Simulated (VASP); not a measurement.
A run of VASP 6.6.1:

File POSCAR:

```
Zn16O16F
1.0
    6.4598480000      0.0000000000      0.0000000000
   -3.2299240000      5.5943930000      0.0000000000
    0.0000000000      0.0000000000     10.4290380000
Zn O F
16 16 1
Direct
    0.3330690000      0.1591580000      0.2464170000
    0.3383150000      0.1730270000      0.7444740000
    0.3334470000      0.6659690000      0.2470130000
    0.3372430000      0.6623020000      0.7454230000
    0.8354680000      0.1636300000      0.2506560000
    0.8336660000      0.1656390000      0.7667450000
    0.8400890000      0.6658280000      0.2464240000
    0.8272390000      0.6618860000      0.7443990000
    0.1684630000      0.3347630000      0.5009820000
    0.1689610000      0.3378920000      0.0001000000
    0.1657760000      0.8336460000      0.4995280000
    0.1640650000      0.8359840000      0.9916890000
    0.6649680000      0.3341930000      0.4992070000
    0.6625410000      0.3373480000      0.0003070000
    0.6644340000      0.8307090000      0.5007810000
    0.6622820000      0.8308560000      0.0000440000
    0.1680020000      0.3311750000      0.1895180000
    0.1486080000      0.3237490000      0.7021410000
    0.1682460000      0.8310930000      0.1802800000
    0.1669380000      0.8332490000      0.6909790000
    0.6680990000      0.3308860000      0.1892800000
    0.6765130000      0.3238000000      0.6996700000
    0.6683350000      0.8311670000      0.1895180000
    0.6757910000      0.8508810000      0.7021180000
    0.3268830000      0.1535400000      0.4307490000
    0.3331800000      0.1702060000      0.9383810000
    0.3266370000      0.6727270000      0.4316650000
    0.3325040000      0.6675990000      0.9395510000
    0.8339930000      0.1655040000      0.4409880000
    0.8319220000      0.1679840000      0.9551010000
    0.8458430000      0.6725030000      0.4308130000
    0.8298720000      0.6665130000      0.9383370000
    0.4993270000      0.4999180000      0.5770630000
```

File INCAR.step1:

```
PREC     = Accurate       # precision mode
ENCUT    = 580            # plane-wave cutoff, eV
ISMEAR   = -1             # smearing method
SIGMA    = 0.05           # smearing width, eV
LREAL    = Auto         
LASPH    = T              # aspherical terms in the spheres
NELM     = 120            # most SCF steps
NELECT   = 296.0        
ISYM     = 0            
NBANDS   = 170            # bands
GGA      = PE             # functional
ALGO     = Normal         # electronic algorithm
EDIFF    = 1E-5           # SCF threshold, eV
LWAVE    = T              # write WAVECAR
LCHARG   = F              # write CHGCAR
GGA_COMPAT= F
```

Contents of INCAR.step2:

```
PREC     = Accurate       # precision mode
ENCUT    = 580            # plane-wave cutoff, eV
EDIFF    = 1E-6           # SCF threshold, eV
ISMEAR   = -1             # smearing method
SIGMA    = 0.05           # smearing width, eV
LREAL    = Auto         
LASPH    = T              # aspherical terms in the spheres
NELM     = 120            # most SCF steps
ALGO     = Normal         # electronic algorithm
ISIF     = 2              # what is computed and relaxed
LWAVE    = F              # write WAVECAR
LCHARG   = F              # write CHGCAR
METAGGA  = R2SCAN         # meta-GGA
LMIXTAU  = T            
NELECT   = 296.0        
ISYM     = 0            
NBANDS   = 170            # bands
ISTART   = 1            
GGA_COMPAT= F
```

KPOINTS

```
Automatic mesh
0
Gamma
  1 1 1
  0.25 0.25 0.25
```

Potentials or basis: VASP PAW PBE potentials, release 64 (Zn, O, F).

Run with:

```bash
$ cat potpaw_PBE.64/Zn/POTCAR potpaw_PBE.64/O/POTCAR potpaw_PBE.64/F/POTCAR > POTCAR
$ cp INCAR.step1 INCAR
$ mpirun -np 1 vasp_std > vasp.out
$ cp INCAR.step2 INCAR
$ mpirun -np 1 vasp_std > vasp.out
```

Hardware: 1 thread of Intel(R) Xeon(R) Platinum 8375C CPU @ 2.90GHz (Ice Lake), on a shared host.

Problem. How long does it take, and how much memory?

Solution. Run time: 80 min on 1 thread of Intel(R) Xeon(R) Platinum 8375C CPU @ 2.90GHz (Ice Lake) (shared host), peak memory 0.74 GiB. Counts: k points 6.
